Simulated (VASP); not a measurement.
# TiO: single point with PBEsol

TiO:

```
CELL_PARAMETERS angstrom
4.66008 -2.06688 0.00000
4.66008 2.06688 0.00000
-1.75662 0.00000 5.57801
ATOMIC_POSITIONS crystal
Ti 0.64451 0.64451 0.32817
Ti 0.35549 0.35549 0.67183
Ti 0.65824 0.65824 0.82185
Ti 0.34176 0.34176 0.17815
Ti 0.00000 0.00000 0.50000
O 0.50000 0.50000 0.00000
O 0.82326 0.82326 0.16916
O 0.17674 0.17674 0.83084
O 0.82572 0.82572 0.65335
O 0.17428 0.17428 0.34665
```

- Program: VASP 6.6.1
- Task: single point
- Functional: PBEsol
- Potentials or basis: VASP PAW PBE potentials, release 64 (Ti_sv, O)
- Cutoff: 600 eV
- k mesh: 6 × 6 × 4
- Occupations: gaussian, width 0.1 eV
- Spin: no spin polarisation
- Dipole correction: no
- Further INCAR settings: ALGO = Normal; EDIFF = 1e-06; NBANDS = 56

```json
{"Pressure": "-5.0 GPa", "Largest force": "0.498 eV/Å", "Band gap on the k mesh": "zero (bands 45 and 46 overlap by 0.64 eV)"}
```

Forces in eV/Å, atoms in the order of the input:
```
Ti   0.482  0.000 -0.125
Ti  -0.482  0.000  0.125
Ti   0.276  0.000  0.272
Ti  -0.276  0.000 -0.272
Ti   0.000  0.000  0.000
O    0.000  0.000  0.000
O    0.039  0.000  0.097
O   -0.039  0.000 -0.097
O    0.120  0.000 -0.032
O   -0.120  0.000  0.032
```

Stress tensor (GPa, compression positive):
```
-5.39  0.00  0.24
 0.00 -4.31  0.00
 0.24  0.00 -5.19
```

Levels at points of the mesh, in eV from the Fermi level:
| k point | band 42 | band 43 | band 44 | band 45 | band 46 | band 47 | band 48 | band 49 |
| --- | --- | --- | --- | --- | --- | --- | --- | --- |
| (0.00, 0.00, 0.00) | -2.02 | -0.64 | -0.56 | -0.56 | 0.07 | 0.39 | 0.68 | 0.84 |
| (0.50, 0.00, 0.00) | -1.01 | -0.99 | -0.53 | -0.33 | 0.55 | 0.84 | 0.98 | 1.59 |
| (0.50, 0.50, 0.00) | -2.02 | -2.01 | -1.06 | -0.43 | 0.39 | 0.54 | 0.78 | 0.83 |
| (0.00, 0.00, 0.50) | -1.33 | -0.65 | -0.49 | -0.46 | 0.12 | 0.25 | 0.35 | 0.83 |
| (0.50, 0.00, 0.50) | -1.08 | -0.71 | -0.61 | 0.16 | 0.73 | 1.00 | 1.15 | 1.19 |
| (0.50, 0.50, 0.50) | -1.56 | -1.48 | -0.95 | -0.74 | -0.37 | -0.16 | 0.67 | 0.72 |

Wall time 7.1 min on 1 thread of Oxide Virtual Turin-like Processor (shared host), peak memory 0.4 GiB.

Caveat: the cell stands under tension; the PAW data sets were made with another functional, which shifts forces and pressure a little; semilocal functionals often make such compounds metallic where correlation or magnetic order opens a gap, which also shifts bond lengths.
